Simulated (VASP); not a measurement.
Input of a VASP 6.6.1 run:

The input INCAR:

```
  ALGO = Normal
  EDIFF = 1E-6
  ENCUT = 520
  GGA = PE
  ISIF = 2
  ISMEAR = 0
  LASPH = True
  LCHARG = False
  LREAL = False
  LWAVE = False
  NBANDS = 25
  NELM = 60
  PREC = Accurate
  SIGMA = 0.1
```

The input KPOINTS:

```
k-points
0
Gamma
  6 6 4
```

The input POSCAR:

```
MgH2Rh2
1.0
    3.7643491697      0.0000000000      0.0000000000
    0.0000000000      3.7643491697      0.0000000000
    0.0000000000      0.0000000000      4.9268780173
Mg H Rh
1 2 2
Direct
    0.0000000000      0.0000000000      0.5000000000
    0.0000000000      0.5000000000      0.0000000000
    0.5000000000      0.0000000000      0.0000000000
    0.0000000000      0.0000000000      0.0000000000
    0.5000000000      0.5000000000      0.0000000000
```

Potentials or basis: VASP PAW PBE potentials, release 64 (Mg, H, Rh_pv).

Command:

```bash
$ cat potpaw_PBE.64/Mg/POTCAR potpaw_PBE.64/H/POTCAR potpaw_PBE.64/Rh_pv/POTCAR > POTCAR
$ mpirun -np 1 vasp_std > vasp.out
```

(1) Predict the pressure.

(2) Estimate the band gap on the k mesh.

Answers

(1) 0.0 GPa.

(2) zero (bands 17 and 18 overlap by 2.00 eV).

Time and hardware: the PBE single point behind this (5 atoms in its input) took 28 s of wall time on one MPI rank of Intel Xeon Platinum 8488C (Sapphire Rapids). The host was shared with other jobs.
